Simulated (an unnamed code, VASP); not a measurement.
# PtSe2: VASP beside the unnamed code

```xyz
6
Lattice="-3.7294 0.0000 0.0000 0.0000 0.0000 -5.2280 0.0000 -6.4595 0.0000" Properties=species:S:1:pos:R:3 pbc="T T T"
Pt    0.0000    0.0000    0.0000
Pt   -1.8647   -3.2297    0.0000
Se    0.0000    2.1532    1.2954
Se    1.8647    1.0766    3.9325
Se   -1.8647   -1.0766    1.2954
Se    0.0000   -2.1532    3.9325
```

Alike in both runs: task single point; functional r2SCAN; dispersion D3(BJ); k mesh 8 × 6 × 4; occupations gaussian, width 0.05 eV; collinear spin.

|  | VASP | unnamed code |
| --- | --- | --- |
| version | VASP 6.6.1 | unnamed code |
| potentials or method | VASP PAW PBE potentials, release 64 (Pt, Se) | scalar-relativistic, plane waves, PAW |
| plane-wave cutoff (eV) | 520 | 500 |
| valence electrons in the cell | 44 | 100 |

```tsv
	VASP	unnamed code	unnamed code less VASP
gap on the k mesh at the Fermi level (eV)	none	none	-
pressure (GPa)	0.1	0.0	-0.08
rms of the force components (eV/Å)	0.010	0.003	-0.0063
net moment per atom (μB)	0.00	0.00	0.000
```

VASP's potentials were made for PBE, not for r2SCAN. A gap of «none» marks a metal or a gap that the smearing closes. VASP's potentials hold 44 valence electrons a cell and the unnamed code's 100, so a difference there can come from the potentials and not from the codes. The unnamed code's warnings: dispersion damping borrowed, seeded moment not kept, stability check not made.

Neither program's run includes spin-orbit coupling.

Time and hardware:

- unnamed code: 80 s of wall time on 4 threads of an Arm Neoverse V1, started by `dft run input.yaml --threads 4 --pin off --max-ram 10240MiB --backend cpu --events-out ev --progress --plain --runs-dir out`.

Each run was timed once on a host shared with other jobs, which can slow it. A time includes anything else that the run computed. The unnamed code was a development build. These times show the scale of the cost.
